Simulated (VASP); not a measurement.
# ZnAu (Cmmm) in VASP: further runs

ZnAu is run at these levels: PBEsol; tasks: single point.

All numbers are computed with VASP 6.6.1; they aren't measurements. Logs are shortened: lines on timing, memory, paths and dates and some standing lists are left out, and cuts for length are marked.

## (1) The cell of the first run

Symmetry: Cmmm, No. 65, orthorhombic system. The conventional cell has a = 4.362 Å, b = 4.540 Å, c = 3.147 Å, α = 90.00°, β = 90.00°, γ = 90.00°. Within 3.5 Å of Au (site symmetry mmm) lie 8 Zn at 2.69 to 2.76 Å and 6 Au at 3.15 Å. Zn (site symmetry mmm) has 8 Au at 2.69 to 2.76 Å and 6 Zn at 3.15 Å within 3.5 Å.

## (2) Single point, PBEsol

Input file INCAR:

```
PREC = Accurate
ENCUT = 500
EDIFF = 1E-6
ISMEAR = -1
SIGMA = 0.05
LREAL = F
LASPH = T
NELM = 120
ALGO = Normal
ISIF = 2
LWAVE = F
LCHARG = F
GGA = PS
NBANDS = 18
GGA_COMPAT = F
```

Input file KPOINTS:

```
regular mesh
0
Gamma
  7 7 7
```

Input file POSCAR:

```
ZnAu
1.0
    3.1470000000     -0.0629400000      0.0000000000
   -0.0629400000      3.1470000000      0.0000000000
    0.0000000000      0.0000000000      3.1470000000
Au Zn
1 1
Direct
    0.0000000000      0.0000000000      0.0000000000
    0.5000000000      0.5000000000      0.5000000000
```

Potentials or basis: VASP PAW PBE potentials, release 64 (Au, Zn).

Run with:

```bash
$ cat potpaw_PBE.64/Au/POTCAR potpaw_PBE.64/Zn/POTCAR > POTCAR
$ mpirun -np 1 vasp_std > vasp.out
```

OUTCAR:

```text
PREC = Accurate
   ENCUT = 500
   EDIFF = 1E-6
   ISMEAR = -1
   LREAL = F
   LASPH = T
   NELM = 120
   ISIF = 2
   GGA = PS

 ion  position               nearest neighbor table
   1  0.000  0.000  0.000-   2 2.69   2 2.69   2 2.69   2 2.69   2 2.76   2 2.76   2 2.76   2 2.76

   2  0.500  0.500  0.500-   1 2.69   1 2.69   1 2.69   1 2.69   1 2.76   1 2.76   1 2.76   1 2.76

  LATTYP: Found a base centered orthorhombic cell.
 ALAT       =     4.3615194792
 B/A-ratio  =     1.0408163265
 C/A-ratio  =     0.7215375318

  Lattice vectors:

 A1 = (   3.1470000000,  -0.0629400000,   0.0000000000)
 A2 = (  -0.0629400000,   3.1470000000,   0.0000000000)
 A3 = (   0.0000000000,   0.0000000000,   3.1470000000)

Analysis of symmetry for initial positions (statically):
=====================================================================
 Subroutine PRICEL returns:
 Original cell was already a primitive cell.

 Routine SETGRP: Setting up the symmetry group for a
 base centered orthorhombic supercell.

 Subroutine GETGRP returns: Found  8 space group operations
 (whereof  8 operations were pure point group operations)
 out of a pool of  8 trial point group operations.

The static configuration has the point symmetry D_2h.

Analysis of symmetry for dynamics (positions and initial velocities):
=====================================================================
 Subroutine PRICEL returns:
 Original cell was already a primitive cell.

 Routine SETGRP: Setting up the symmetry group for a
 base centered orthorhombic supercell.

 Subroutine GETGRP returns: Found  8 space group operations
 (whereof  8 operations were pure point group operations)
 out of a pool of  8 trial point group operations.

The dynamic configuration has the point symmetry D_2h.

 Subroutine INISYM returns: Found  8 space group operations
 (whereof  8 operations are pure point group operations),
 and found     1 'primitive' translations

----------------------------------------------------------------------------------------

                                     Primitive cell

  volume of cell :      31.1542

  direct lattice vectors                    reciprocal lattice vectors
     3.147000000 -0.062940000  0.000000000     0.317890105  0.006357802  0.000000000
    -0.062940000  3.147000000  0.000000000     0.006357802  0.317890105  0.000000000
     0.000000000  0.000000000  3.147000000     0.000000000  0.000000000  0.317762949

  length of vectors
     3.147629337  3.147629337  3.147000000     0.317953677  0.317953677  0.317762949

  position of ions in fractional coordinates (direct lattice)
     0.000000000  0.000000000  0.000000000
     0.500000000  0.500000000  0.500000000

  ion indices of the primitive-cell ions
   primitive index   ion index
                 1           1
                 2           2

----------------------------------------------------------------------------------------

 KPOINTS: regular mesh

Automatic generation of k-mesh.
 Grid dimensions read from file:
 generate k-points for:    7    7    7

 Generating k-lattice:

  Cartesian coordinates                     Fractional coordinates (reciprocal lattice)
     0.045412872  0.000908257  0.000000000     0.142857143  0.000000000  0.000000000
     0.000908257  0.045412872  0.000000000     0.000000000  0.142857143  0.000000000
     0.000000000  0.000000000  0.045394707     0.000000000  0.000000000  0.142857143

  Length of vectors
     0.045421954  0.045421954  0.045394707

  Shift w.r.t. Gamma in fractional coordinates (k-lattice)
     0.000000000  0.000000000  0.000000000

 Subroutine IBZKPT returns following result:
 ===========================================

 Found     64 irreducible k-points:

 Following reciprocal coordinates:
            Coordinates               Weight
  0.000000  0.000000  0.000000      1.000000
  0.142857 -0.000000  0.000000      4.000000
  0.285714  0.000000  0.000000      4.000000
  0.428571 -0.000000  0.000000      4.000000
  0.142857  0.142857  0.000000      2.000000
  0.285714  0.142857  0.000000      4.000000
[... 16 lines left out ...]
  0.428571  0.142857  0.142857      8.000000
 -0.428571  0.142857  0.142857      8.000000
 [... further k-points ...]
   k-points           NKPTS =     64   k-points in BZ     NKDIM =     64   number of bands    NBANDS=     18
   number of dos      NEDOS =    301   number of ions     NIONS =      2
   total plane-waves  NPLWV =  13824
   dimension x,y,z NGX =    24 NGY =   24 NGZ =   24
   dimension x,y,z NGXF=    48 NGYF=   48 NGZF=   48
   ions per type =               1   1
   NGX,Y,Z   is equivalent  to a cutoff of  12.68, 12.68, 12.68 a.u.
   NGXF,Y,Z  is equivalent  to a cutoff of  25.35, 25.35, 25.36 a.u.
 SYSTEM =  unknown system
   PREC   = accura    normal or accurate (medium, high low for compatibility)
   ISTART =      0    job   : 0-new  1-cont  2-samecut
   ICHARG =      2    charge: 1-file 2-atom 10-const
   ISPIN  =      1    spin polarized calculation?
   LNONCOLLINEAR =      F non collinear calculations
   LSORBIT =      F    spin-orbit coupling
   LASPH  =      T    aspherical Exc in radial PAW
   ENCUT  =  500.0 eV  36.75 Ry    6.06 a.u.   5.74  5.74  5.74*2*pi/ulx,y,z
   NELM   =    120;   NELMIN=  2; NELMDL= -5     # of ELM steps
   EDIFF  = 0.1E-05   stopping-criterion for ELM
   LREAL  =      F    real-space projection
   EDIFFG = 0.1E-04   stopping-criterion for IOM
   NSW    =      0    number of steps for IOM
   IBRION =     -1    ionic relax: 0-MD 1-quasi-New 2-CG
   NFREE  =      0    steps in history (QN), initial steepest desc. (CG)
   ISIF   =      2    stress and relaxation
   ISYM   =      2    0-nonsym 1-usesym 2-fastsym
   POTIM  = 0.5000    time-step for ionic-motion
   TEBEG  =    0.0;   TEEND  =   0.0 temperature during run
   PSTRESS=    0.0 pullay stress
   NELECT =      23.0000    total number of electrons
   NUPDOWN=      -1.0000    fix difference up-down
   EMIN   =  10.00;   EMAX   =-10.00  energy-range for DOS
   EFERMI =   0.00;   METHOD = LEGACY
   ISMEAR =    -1;   SIGMA  =   0.05  broadening in eV -4-tet -1-fermi 0-gaus
   EFERMI_NEDOS =   21; number of points for ismear=-14 and -15
   IALGO  =     38    algorithm
   IMIX   =      4    mixing-type and parameters
     AMIX     =   0.40;   BMIX     =  1.00
     AMIX_MAG =   1.60;   BMIX_MAG =  1.00
  volume/ion in A,a.u.               =      15.58       105.12
  Fermi-wavevector in a.u.,A,eV,Ry     =   1.479603  2.796045 29.786226  2.189226
  Thomas-Fermi vector in A             =   2.593741
   LORBIT       =      0    0 simple, 1 ext, 2 COOP (PROOUT), +10 PAW based schemes
   GGA     = PS    functional components
   LHFCALC =     F    Hartree Fock is set to
   AEXX    =    0.0000 exact exchange contribution
   IVDW    =     0    specifies the selected vdW correction
   LEPSILON=     F    determine dielectric tensor
   LRPA    =     F    only Hartree local field effects (RPA)
 non-spin polarized calculation
  energy-cutoff  :      500.00
  volume of cell :       31.15
 maximum number of plane-waves:       803
   NGX = 11   NGY = 11   NGZ = 11

 number of electron      22.9999996 magnetization

 Free energy of the ion-electron system (eV)
  ---------------------------------------------------
  ext. energy  EPLUGINS =         0.00000000
  ---------------------------------------------------
  free energy    TOTEN  =        -5.95785526 eV

  energy without entropy =       -5.95468033  energy(sigma->0) =       -5.95626779

 E-fermi :   7.0357     XC(G=0): -12.5373

 val. band max:        6.9875283577   @ k =  -0.2857   0.2857   0.4286
 cond. band min:       7.0948230081   @ k =   0.2857   0.1429   0.0000
 fundamental gap:      0.1072946505
 Fermi energy:         7.0357429631

 k-point     1 :       0.0000    0.0000    0.0000
  band No.  band energies     occupation
      1      -3.7515      2.00000
      2      -1.1919      2.00000
      3      -1.1843      2.00000
      4      -0.5486      2.00000
      5      -0.4886      2.00000
      6      -0.4290      2.00000
[... 10 lines left out ...]
     17      19.0520      0.00000
     18      24.7361      0.00000

 k-point     2 :       0.1429   -0.0000    0.0000
  band No.  band energies     occupation
      1      -3.3917      2.00000
      2      -1.1109      2.00000
      3      -1.0826      2.00000
      4      -0.5299      2.00000
      5      -0.4913      2.00000
      6      -0.4208      2.00000
[... 10 lines left out ...]
     17      20.7748      0.00000
     18      24.3306      0.00000

 k-point     3 :       0.2857    0.0000    0.0000
  band No.  band energies     occupation
      1      -2.3837      2.00000
      2      -0.9138      2.00000
      3      -0.8572      2.00000
      4      -0.5034      2.00000
      5      -0.4928      2.00000
      6      -0.3797      2.00000
[... 10 lines left out ...]
     17      21.8541      0.00000
     18      22.5835      0.00000

 k-point     4 :       0.4286   -0.0000    0.0000
  band No.  band energies     occupation
      1      -1.0944      2.00000
      2      -0.7300      2.00000
      3      -0.6790      2.00000
      4      -0.4911      2.00000
      5      -0.4869      2.00000
      6      -0.3291      2.00000
[... 10 lines left out ...]
     17      19.1580      0.00000
     18      19.5265      0.00000

 k-point     5 :       0.1429    0.1429    0.0000
  band No.  band energies     occupation
      1      -3.0105      2.00000
      2      -1.0231      2.00000
      3      -0.9886      2.00000
      4      -0.4880      2.00000
      5      -0.4851      2.00000
      6      -0.4389      2.00000
[... 10 lines left out ...]
     17      20.9162      0.00000
     18      23.4684      0.00000

 k-point     6 :       0.2857    0.1429    0.0000
  band No.  band energies     occupation
      1      -2.0473      2.00000
      2      -0.8735      2.00000
      3      -0.7659      2.00000
      4      -0.5328      2.00000
      5      -0.4490      2.00000
      6      -0.3983      2.00000
[... 10 lines left out ...]
     17      20.9385      0.00000
     18      22.5542      0.00000

 k-point     7 :       0.4286    0.1429    0.0000
  band No.  band energies     occupation
      1      -1.0821      2.00000
      2      -0.8116      2.00000
      3      -0.6316      2.00000
      4      -0.5434      2.00000
      5      -0.4278      2.00000
      6      -0.0817      2.00000
[... 10 lines left out ...]
     17      19.5783      0.00000
     18      21.2760      0.00000

 k-point     8 :      -0.4286    0.1429    0.0000
  band No.  band energies     occupation
      1      -1.1712      2.00000
      2      -0.8360      2.00000
      3      -0.6395      2.00000
      4      -0.5861      2.00000
      5      -0.4198      2.00000
      6      -0.1043      2.00000
[... 10 lines left out ...]
     17      19.8185      0.00000
     18      20.6805      0.00000
[... 229 lines left out ...]
     17      20.6145      0.00000
     18      22.3547      0.00000

 k-point    20 :       0.4286   -0.0000    0.1429
  band No.  band energies     occupation
      1      -1.1245      2.00000
      2      -0.8214      2.00000
      3      -0.6365      2.00000
      4      -0.5610      2.00000
      5      -0.4263      2.00000
      6      -0.0940      2.00000
[... 10 lines left out ...]
     17      19.7152      0.00000
     18      21.0893      0.00000

 k-point    21 :       0.1429    0.1429    0.1429
  band No.  band energies     occupation
      1      -2.6804      2.00000
      2      -0.9391      2.00000
      3      -0.9243      2.00000
      4      -0.5674      2.00000
      5      -0.5069      2.00000
      6      -0.3895      2.00000
[... 10 lines left out ...]
     17      20.5293      0.00000
     18      22.7504      0.00000

 k-point    22 :       0.2857    0.1429    0.1429
  band No.  band energies     occupation
      1      -1.7786      2.00000
      2      -0.8014      2.00000
      3      -0.7363      2.00000
      4      -0.5802      2.00000
      5      -0.5323      2.00000
      6      -0.3962      2.00000
[... 10 lines left out ...]
     17      21.3405      0.00000
     18      22.1296      0.00000

 k-point    23 :       0.4286    0.1429    0.1429
  band No.  band energies     occupation
      1      -1.0310      2.00000
      2      -0.7499      2.00000
      3      -0.6926      2.00000
      4      -0.5944      2.00000
      5      -0.4957      2.00000
      6       0.0965      2.00000
[... 10 lines left out ...]
     17      21.0013      0.00000
     18      21.8028      0.00000

 k-point    24 :      -0.4286    0.1429    0.1429
  band No.  band energies     occupation
      1      -1.1142      2.00000
      2      -0.7435      2.00000
      3      -0.7058      2.00000
      4      -0.6019      2.00000
      5      -0.5035      2.00000
      6       0.0717      2.00000
[... 10 lines left out ...]
     17      20.8118      0.00000
     18      21.7415      0.00000

 [... further k-points ...]

------------------------ aborting loop because EDIFF is reached ----------------------------------------

  FORCE on cell =-STRESS in cart. coord.  units (eV):
  Direction    XX          YY          ZZ          XY          YZ          ZX
  --------------------------------------------------------------------------------------
  -------------------------------------------------------------------------------------
  Total       -0.4399000     -0.4399000     -0.4922672      0.3408645      0.0000000      0.0000000
  in kB      -22.6228902    -22.6228902    -25.3159966     17.5297587      0.0000000      0.0000000
  external PRESSURE =     -23.5205924 kB  Pullay stress =       0.0000000 kB

 VOLUME and BASIS-vectors are now :
 -----------------------------------------------------------------------------
  energy-cutoff  :      500.00
  volume of cell :       31.15
      direct lattice vectors                 reciprocal lattice vectors
     3.147000000 -0.062940000  0.000000000     0.317890105  0.006357802  0.000000000
    -0.062940000  3.147000000  0.000000000     0.006357802  0.317890105  0.000000000
     0.000000000  0.000000000  3.147000000     0.000000000  0.000000000  0.317762949

 POSITION                                       TOTAL-FORCE (eV/Angst)
 -----------------------------------------------------------------------------------
      0.00000      0.00000      0.00000        -0.000000      0.000000      0.000000
      1.54203      1.54203      1.57350         0.000000      0.000000      0.000000
 -----------------------------------------------------------------------------------
    total drift:                                0.000000      0.000000     -0.000000

  FREE ENERGIE OF THE ION-ELECTRON SYSTEM (eV)
  ---------------------------------------------------
  free  energy   TOTEN  =        -5.9578552634 eV

  energy  without entropy=       -5.9546803258  energy(sigma->0) =       -5.95626779
```

It took 12 s on 1 thread of Intel Xeon Platinum 8488C (Sapphire Rapids), shared host; peak memory 0.16 GiB.

Results:

```
Free energy            : -5.9579 eV
Pressure               : -2.4 GPa
Band gap on the k mesh : zero (an odd number of electrons rules out a gap without spin polarisation)
```

Caveat: the PAW data sets were made with another functional, which shifts forces and pressure a little; spin-orbit coupling is left out, which moves the levels of the heavy elements.

## (3) Single point, PBEsol

Input file INCAR:

```
PREC = Accurate
ENCUT = 500
EDIFF = 1E-6
ISMEAR = -1
SIGMA = 0.05
LREAL = False
LASPH = True
NELM = 120
ALGO = Normal
ISIF = 2
LWAVE = False
LCHARG = False
GGA = PS
NBANDS = 18
GGA_COMPAT = False
```

KPOINTS is that of step 2.

Input file POSCAR:

```
ZnAu
1.0
    3.1470000000      0.0629400000      0.0000000000
    0.0629400000      3.1470000000      0.0000000000
    0.0000000000      0.0000000000      3.1470000000
Au Zn
1 1
Direct
    0.0000000000      0.0000000000      0.0000000000
    0.5000000000      0.5000000000      0.5000000000
```

Potentials or basis: VASP PAW PBE potentials, release 64 (Au, Zn).

Run with:

```bash
$ cat potpaw_PBE.64/Au/POTCAR potpaw_PBE.64/Zn/POTCAR > POTCAR
$ mpirun -np 1 vasp_std > vasp.out
```

It took 11 s on 1 thread of Intel Xeon Platinum 8488C (Sapphire Rapids), shared host; peak memory 0.16 GiB.

The run converged. Its results:

```yaml
Free_energy: -5.9579 eV
Pressure: -2.4 GPa
Band_gap_on_the_k_mesh: zero (an odd number of electrons rules out a gap without spin polarisation)
```

Stress tensor (GPa, compression positive):
```
-2.26 -1.75  0.00
-1.75 -2.26  0.00
 0.00  0.00 -2.53
```

Levels at points of the mesh, in eV from the Fermi level:
| k point | band 7 | band 8 | band 9 | band 10 | band 11 | band 12 | band 13 | band 14 | band 15 | band 16 |
| --- | --- | --- | --- | --- | --- | --- | --- | --- | --- | --- |
| (0.00, 0.00, 0.00) | -5.53 | -5.53 | -3.86 | -3.86 | -3.83 | 4.74 | 4.83 | 4.95 | 8.73 | 12.01 |

Caveat: the PAW data sets were made with another functional, which shifts forces and pressure a little; spin-orbit coupling is left out, which moves the levels of the heavy elements.

The gap in the log of VASP goes by the Fermi energy; the results here count the filled bands.